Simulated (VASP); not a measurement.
## Ni: single point with PBEsol+D4

The system is Ni.

```
Ni
1.0
     0.00000    1.72240    1.72240
     1.72240    0.00000    1.72240
     1.72240    1.72240    0.00000
Ni
1
Cartesian
  0.0000 0.0000 0.0000
```

```yaml
Program: VASP 6.6.1
Task: single point
Functional: PBEsol
Dispersion: D4
Potentials_or_basis: VASP PAW PBE potentials, release 64 (Ni)
Cutoff: 600 eV
k_mesh: 20 × 20 × 20
Occupations: gaussian, width 0.1 eV
Spin: collinear spin, ferromagnetic start
Starting_moments: "[0.81] μB"
Dipole_correction: no
Further_INCAR_settings: ALGO = Normal; EDIFF = 1e-06; NBANDS = 15
```

```
Pressure                                              : -0.3 GPa
Net moment                                            : 0.62 μB per cell
Site moments                                          : Ni +0.62 μB
Valence electrons inside the program's atomic spheres : Ni 9.43
Dispersion energy per atom                            : -0.277 eV
```

Levels at points of the mesh, in eV from the Fermi level:
Spin up:
```csv
k point,band 2,band 3,band 4,band 5,band 6,band 7,band 8,band 9
"(0.00, 0.00, 0.00)",-2.59,-2.59,-2.59,-1.31,-1.31,24.23,28.56,28.56
"(0.50, 0.00, 0.00)",-2.59,-2.59,-0.58,-0.58,-0.46,6.10,22.69,25.72
"(0.50, 0.50, 0.00)",-4.54,-0.53,-0.42,-0.42,2.43,9.76,15.36,15.36
```
Spin down:
```csv
k point,band 2,band 3,band 4,band 5,band 6,band 7,band 8,band 9
"(0.00, 0.00, 0.00)",-1.88,-1.88,-1.88,-0.71,-0.71,24.12,28.56,28.56
"(0.50, 0.00, 0.00)",-1.98,-1.98,-0.49,0.17,0.17,6.52,22.59,25.81
"(0.50, 0.50, 0.00)",-3.96,0.10,0.40,0.40,2.43,10.04,15.39,15.39
```

It took 2.3 min on 1 thread of Intel Xeon 8481C, on a shared host, peak memory 0.19 GiB.

Caveat: the PAW data sets were made with another functional, which shifts forces and pressure a little.
